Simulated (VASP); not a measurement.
# GaN (P6_3mc) in VASP: single point with PBE

Aim: the single point of GaN with PBE.

All numbers are computed with VASP 6.6.1; they aren't measurements. Logs are shortened: lines on timing, memory, paths and dates and some standing lists are left out, and cuts for length are marked.

### Step 1. The cell of the first run

The structure is hexagonal, space group P6_3mc (No. 186). The conventional cell has a = 3.219 Å, b = 3.219 Å, c = 5.244 Å, α = 90.00°, β = 90.00°, γ = 120.00°. Ga (site symmetry 3m) has 4 N at 1.97 to 1.98 Å within 2.6 Å. N (site symmetry 3m) has 4 Ga at 1.97 to 1.98 Å within 2.6 Å.

### Step 2. Single point, PBE

The input, INCAR:

```
SYSTEM = GaN
PREC     = Accurate       ! precision mode
ENCUT    = 600            ! plane-wave cutoff, eV
EDIFF    = 1E-6           ! SCF threshold, eV
ISMEAR   = 0              ! smearing method
SIGMA    = 0.01           ! smearing width, eV
LREAL    = .FALSE.        ! projectors in reciprocal space
LASPH    = .TRUE.         ! aspherical terms in the spheres
NELM     = 120            ! most SCF steps
ALGO     = Normal         ! electronic algorithm
ISIF     = 2              ! what is computed and relaxed
LWAVE    = .FALSE.        ! write WAVECAR
LCHARG   = .TRUE.         ! write CHGCAR
GGA      = PE             ! functional
LELF     = .TRUE.         ! ELF
LVHAR    = .TRUE.       
NBANDS   = 26             ! bands
GGA_COMPAT= .FALSE.
```

The input, KPOINTS:

```
regular mesh
0
G
  6 6 4
  0 0 0
```

The input, POSCAR:

```
GaN
1.0
    3.2186221033      0.0000000000      0.0000000000
   -1.6093110517      2.7874085067      0.0000000000
    0.0000000000      0.0000000000      5.2435440617
Ga N
2 2
Direct
    0.3333333333      0.6666666667      0.0001330925
    0.6666666667      0.3333333333      0.5001330925
    0.3333333333      0.6666666667      0.3768669075
    0.6666666667      0.3333333333      0.8768669075
```

Potentials or basis: VASP PAW PBE potentials, release 64 (Ga_d, N).

Launch:

```sh
$ cat potpaw_PBE.64/Ga_d/POTCAR potpaw_PBE.64/N/POTCAR > POTCAR
$ mpirun -np 1 vasp_std > vasp.out
```

OUTCAR:

```text
SYSTEM = GaN
   PREC = Accurate
   ENCUT = 600
   EDIFF = 1E-6
   ISMEAR = 0
   LREAL = .FALSE.
   LASPH = .TRUE.
   NELM = 120
   ISIF = 2
   GGA = PE

 ion  position               nearest neighbor table
   1  0.333  0.667  0.000-   4 1.97   4 1.97   4 1.97   3 1.98
   2  0.667  0.333  0.500-   3 1.97   3 1.97   3 1.97   4 1.98
   3  0.333  0.667  0.377-   2 1.97   2 1.97   2 1.97   1 1.98
   4  0.667  0.333  0.877-   1 1.97   1 1.97   1 1.97   2 1.98

  LATTYP: Found a hexagonal cell.
 ALAT       =     3.2186221033
 C/A-ratio  =     1.6291269660

  Lattice vectors:

 A1 = (   3.2186221033,   0.0000000000,   0.0000000000)
 A2 = (  -1.6093110517,   2.7874085067,   0.0000000000)
 A3 = (   0.0000000000,   0.0000000000,   5.2435440617)

Analysis of symmetry for initial positions (statically):
=====================================================================
 Subroutine PRICEL returns:
 Original cell was already a primitive cell.

 Routine SETGRP: Setting up the symmetry group for a
 hexagonal supercell.

 Subroutine GETGRP returns: Found 12 space group operations
 (whereof  6 operations were pure point group operations)
 out of a pool of 24 trial point group operations.

The static configuration has the point symmetry C_3v.
 The point group associated with its full space group is C_6v.

Analysis of symmetry for dynamics (positions and initial velocities):
=====================================================================
 Subroutine PRICEL returns:
 Original cell was already a primitive cell.

 Routine SETGRP: Setting up the symmetry group for a
 hexagonal supercell.

 Subroutine GETGRP returns: Found 12 space group operations
 (whereof  6 operations were pure point group operations)
 out of a pool of 24 trial point group operations.

The dynamic configuration has the point symmetry C_3v.
 The point group associated with its full space group is C_6v.

 Subroutine INISYM returns: Found 12 space group operations
 (whereof  6 operations are pure point group operations),
 and found     1 'primitive' translations

----------------------------------------------------------------------------------------

                                     Primitive cell

  volume of cell :      47.0431

  direct lattice vectors                    reciprocal lattice vectors
     3.218622103  0.000000000  0.000000000     0.310691957  0.179378085  0.000000000
    -1.609311052  2.787408507  0.000000000     0.000000000  0.358756170  0.000000000
     0.000000000  0.000000000  5.243544062     0.000000000  0.000000000  0.190710708
[... 85 lines left out ...]
   LREAL  =      F    real-space projection
   EDIFFG = 0.1E-04   stopping-criterion for IOM
   NSW    =      0    number of steps for IOM
   IBRION =     -1    ionic relax: 0-MD 1-quasi-New 2-CG
   NFREE  =      0    steps in history (QN), initial steepest desc. (CG)
   ISIF   =      2    stress and relaxation
   ISYM   =      2    0-nonsym 1-usesym 2-fastsym
   POTIM  = 0.5000    time-step for ionic-motion
   TEBEG  =    0.0;   TEEND  =   0.0 temperature during run
   PSTRESS=    0.0 pullay stress
   NELECT =      36.0000    total number of electrons
   NUPDOWN=      -1.0000    fix difference up-down
   EMIN   =  10.00;   EMAX   =-10.00  energy-range for DOS
   EFERMI =   0.00;   METHOD = LEGACY
   ISMEAR =     0;   SIGMA  =   0.01  broadening in eV -4-tet -1-fermi 0-gaus
   EFERMI_NEDOS =   21; number of points for ismear=-14 and -15
   IALGO  =     38    algorithm
   IMIX   =      4    mixing-type and parameters
     AMIX     =   0.40;   BMIX     =  1.00
     AMIX_MAG =   1.60;   BMIX_MAG =  1.00
  volume/ion in A,a.u.               =      11.76        79.37
  Fermi-wavevector in a.u.,A,eV,Ry     =   1.497421  2.829715 30.507917  2.242269
  Thomas-Fermi vector in A             =   2.609311
   LORBIT       =      0    0 simple, 1 ext, 2 COOP (PROOUT), +10 PAW based schemes
   GGA     = PE    functional components
   LHFCALC =     F    Hartree Fock is set to
   AEXX    =    0.0000 exact exchange contribution
   IVDW    =     0    specifies the selected vdW correction
   LEPSILON=     F    determine dielectric tensor
   LRPA    =     F    only Hartree local field effects (RPA)
 non-spin polarized calculation
 Gauss-broadening in eV      SIGMA  =   0.01
  energy-cutoff  :      600.00
  volume of cell :       47.04
 maximum number of plane-waves:      1591
 NGX is ok and might be reduce to    28

 number of electron      36.0000003 magnetization

 Free energy of the ion-electron system (eV)
  ---------------------------------------------------
  ext. energy  EPLUGINS =         0.00000000
  ---------------------------------------------------
  free energy    TOTEN  =       -24.32611116 eV

  energy without entropy =      -24.32611116  energy(sigma->0) =      -24.32611116

 E-fermi :   5.0612     XC(G=0): -11.5132

 val. band max:        5.0088200727   @ k =   0.0000   0.0000   0.0000
 cond. band min:       6.7223112465   @ k =   0.0000   0.0000   0.0000
 fundamental gap:      1.7134911738
 Fermi energy:         5.0612385463

 k-point     1 :       0.0000    0.0000    0.0000
  band No.  band energies     occupation
      1     -10.7259      2.00000
      2      -9.9039      2.00000
      3      -8.4144      2.00000
      4      -8.3999      2.00000
      5      -8.3999      2.00000
      6      -8.3442      2.00000
[... 598 lines left out ...]
     25      18.8377      0.00000
     26      18.8427      0.00000

------------------------ aborting loop because EDIFF is reached ----------------------------------------

  FORCE on cell =-STRESS in cart. coord.  units (eV):
  Direction    XX          YY          ZZ          XY          YZ          ZX
  --------------------------------------------------------------------------------------
  -------------------------------------------------------------------------------------
  Total       -0.0152422     -0.0152422     -0.0245578      0.0000000     -0.0000000      0.0000000
  in kB       -0.5191156     -0.5191156     -0.8363832      0.0000000     -0.0000000      0.0000000
  external PRESSURE =      -0.6248715 kB  Pullay stress =       0.0000000 kB

 VOLUME and BASIS-vectors are now :
 -----------------------------------------------------------------------------
  energy-cutoff  :      600.00
  volume of cell :       47.04
      direct lattice vectors                 reciprocal lattice vectors
     3.218622103  0.000000000  0.000000000     0.310691957  0.179378085  0.000000000
    -1.609311052  2.787408507  0.000000000     0.000000000  0.358756170  0.000000000
     0.000000000  0.000000000  5.243544062     0.000000000  0.000000000  0.190710708

 POSITION                                       TOTAL-FORCE (eV/Angst)
 -----------------------------------------------------------------------------------
     -0.00000      1.85827      0.00070        -0.000000     -0.000000      0.000169
      1.60931      0.92914      2.62247        -0.000000      0.000000      0.000169
     -0.00000      1.85827      1.97612        -0.000000     -0.000000     -0.000169
      1.60931      0.92914      4.59789         0.000000      0.000000     -0.000169
 -----------------------------------------------------------------------------------
    total drift:                                0.000000      0.000001     -0.000010

  FREE ENERGIE OF THE ION-ELECTRON SYSTEM (eV)
  ---------------------------------------------------
  free  energy   TOTEN  =       -24.3261111617 eV

  energy  without entropy=      -24.3261111617  energy(sigma->0) =      -24.32611116
```

OSZICAR:

```text
N       E                     dE             d eps       ncg     rms          rms(c)
DAV:   1     0.294525535183E+03    0.29453E+03   -0.19024E+04  1166   0.275E+03
DAV:   2     0.113610015726E+02   -0.28316E+03   -0.26635E+03  1148   0.523E+02
DAV:   3    -0.268594527406E+02   -0.38220E+02   -0.37672E+02  1308   0.153E+02
DAV:   4    -0.282251344961E+02   -0.13657E+01   -0.13590E+01  1280   0.309E+01
DAV:   5    -0.282558448002E+02   -0.30710E-01   -0.30682E-01  1364   0.445E+00    0.108E+01
DAV:   6    -0.242488593134E+02    0.40070E+01   -0.10005E+01  1806   0.485E+01    0.303E+00
DAV:   7    -0.243444714709E+02   -0.95612E-01   -0.13868E+00  1152   0.950E+00    0.266E+00
DAV:   8    -0.243407268695E+02    0.37446E-02   -0.15845E-01  1788   0.509E+00    0.869E-01
DAV:   9    -0.243255953014E+02    0.15132E-01   -0.47393E-02  1738   0.366E+00    0.379E-01
DAV:  10    -0.243261233972E+02   -0.52810E-03   -0.55816E-03  1144   0.474E-01    0.775E-02
DAV:  11    -0.243261154362E+02    0.79609E-05   -0.30884E-04  1678   0.337E-01    0.508E-02
DAV:  12    -0.243261142190E+02    0.12172E-05   -0.41745E-05  1176   0.492E-02    0.431E-02
DAV:  13    -0.243261092336E+02    0.49854E-05   -0.20129E-05  1532   0.380E-02    0.204E-02
DAV:  14    -0.243261115306E+02   -0.22969E-05   -0.98476E-06  1390   0.411E-02    0.220E-02
DAV:  15    -0.243261111617E+02    0.36885E-06   -0.31545E-06  1070   0.162E-02
   1 F= -.24326111E+02 E0= -.24326111E+02  d E =-.913883E-16
```

stdout:

```text
POSCAR found type information on POSCAR GaN
 POSCAR found :  2 types and       4 ions
 scaLAPACK will be used
 LDA part: xc-table for (Slater+PW92), standard interpolation
 POSCAR, INCAR and KPOINTS ok, starting setup
 FFT: planning ... GRIDC
 FFT: planning ... GRID_SOFT
 FFT: planning ... GRID
 WAVECAR not read
 entering main loop
```

Run time: 41 s. Hardware: 1 thread of Intel Xeon (Emerald Rapids), shared host; peak memory 0.18 GiB.

What came out:

| Item | Value |
| --- | --- |
| Free energy | -24.3261 eV |
| Pressure | -0.1 GPa |
| Band gap on the k mesh | 1.71 eV |

Levels at points of the mesh, in eV from the valence-band top:
| k point | band 14 | band 15 | band 16 | band 17 | band 18 | band 19 | band 20 | band 21 | band 22 | band 23 |
| --- | --- | --- | --- | --- | --- | --- | --- | --- | --- | --- |
| (0.00, 0.00, 0.00) | -1.00 | -1.00 | -0.04 | 0.00 | 0.00 | 1.71 | 4.06 | 9.02 | 9.73 | 9.73 |
| (0.50, 0.00, 0.00) | -5.19 | -4.07 | -2.64 | -2.11 | -0.96 | 4.98 | 5.37 | 5.98 | 8.34 | 10.16 |
| (0.00, 0.00, 0.50) | -3.79 | -0.51 | -0.51 | -0.51 | -0.51 | 4.06 | 4.06 | 8.31 | 8.31 | 10.24 |
| (0.50, 0.00, 0.50) | -6.44 | -1.87 | -1.87 | -1.83 | -1.83 | 4.31 | 4.31 | 7.57 | 7.57 | 9.79 |
